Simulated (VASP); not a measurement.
## Ru6C: single point with LDA

Ru6C, a slab with vacuum:

```
Ru C
1.0
     2.67406    0.00000    0.00000
     0.00000    4.22676    0.00000
     0.00000    0.00000   20.75123
Ru C
6 1
Direct
  0.00000 0.75000 0.19276
  0.50000 0.25000 0.22996
  0.50000 0.75000 0.30436
  0.00000 0.25000 0.33972
  0.00000 0.75000 0.41492
  0.50000 0.25000 0.44582
  0.66667 0.45000 0.51391
```

```json
{"Program": "VASP 6.6.1", "Task": "single point", "Functional": "LDA", "Potentials or basis": "VASP PAW LDA potentials, release 64 (Ru_pv, C)", "Cutoff": "520 eV", "k mesh": "10 × 6 × 1", "Occupations": "gaussian, width 0.1 eV", "Spin": "no spin polarisation", "Dipole correction": "yes", "Further INCAR settings": "ALGO = Normal; EDIFF = 1e-06; NBANDS = 53"}
```

```json
{
 "Largest force": "1.622 eV/Å",
 "Band gap on the k mesh": "zero (bands 44 and 45 overlap by 1.31 eV)"
}
```

Forces in eV/Å, atoms in the order of the input:
```
Ru   0.024  0.090  0.878
Ru   0.064 -0.075 -0.439
Ru  -0.143 -0.175 -0.028
Ru  -0.134  0.103 -1.613
Ru  -0.335 -0.189  0.101
Ru  -0.533 -0.761  0.798
C    1.057  1.007  0.303
```

Levels at points of the mesh, in eV from the Fermi level:
| k point | band 41 | band 42 | band 43 | band 44 | band 45 | band 46 | band 47 | band 48 |
| --- | --- | --- | --- | --- | --- | --- | --- | --- |
| (0.00, 0.00, 0.00) | -1.61 | -1.26 | -0.93 | -0.81 | -0.60 | -0.15 | 0.37 | 0.94 |
| (0.50, 0.00, 0.00) | -0.51 | 0.03 | 0.16 | 0.45 | 1.00 | 1.44 | 1.49 | 1.85 |
| (0.00, 0.50, 0.00) | -1.26 | -0.89 | -0.81 | -0.24 | 0.08 | 0.39 | 0.47 | 0.60 |
| (0.50, 0.50, 0.00) | -0.38 | -0.01 | 0.44 | 0.71 | 0.98 | 1.13 | 1.43 | 1.56 |

It took 20 min on 1 thread of Intel(R) Xeon(R) Platinum 8375C CPU @ 2.90GHz (Ice Lake), with other jobs on the host, peak memory 0.44 GiB.
